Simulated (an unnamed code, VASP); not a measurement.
**Y3Se2: VASP beside the unnamed code**

```xyz
5
Lattice="1.9697 1.1372 9.9139 -1.9697 1.1372 9.9139 0.0000 -2.2744 9.9139" Properties=species:S:1:pos:R:3 pbc="T T T"
Y     0.0000    0.0000    0.0000
Y     0.0000    0.0000    6.3508
Y     0.0000    0.0000   23.3910
Se    0.0000    0.0000   11.6546
Se    0.0000    0.0000   18.0872
```

Alike in both runs: functional PBE; k mesh 6 × 6 × 6; occupations gaussian, width 0.1 eV; no spin polarisation.

The unnamed code relaxed the structure, and its values are those at the end. VASP's run is a single point on that final structure, the one shown.

|  | VASP | unnamed code |
| --- | --- | --- |
| version | VASP 6.6.1 | unnamed code |
| potentials or method | VASP PAW PBE potentials, release 64 (Y_sv, Se) | scalar-relativistic, plane waves, PAW |
| plane-wave cutoff (eV) | 520 | 420 |
| valence electrons in the cell | 45 | 65 |

```tsv
	VASP	unnamed code	unnamed code less VASP
gap on the k mesh at the Fermi level (eV)	none	none	-
pressure (GPa)	0.0	0.0	0.00
rms of the force components (eV/Å)	0.007	0.007	-0.0001
```

A gap of «none» marks a metal or a gap that the smearing closes. VASP's potentials hold 45 valence electrons a cell and the unnamed code's 65, so a difference there can come from the potentials and not from the codes.

Run times:

- unnamed code: 61 s of wall time on 1 thread of an Arm Neoverse V2, started by `dft run input.yaml --threads 1 --pin off --max-ram 2560MiB --backend cpu --events-out ev --progress --plain --runs-dir out`.

Each time is that of a single run on a shared host, so it is rough. The unnamed code's time covers its whole relaxation, of 6 steps. The unnamed code was a development build. These times show the scale of the cost.
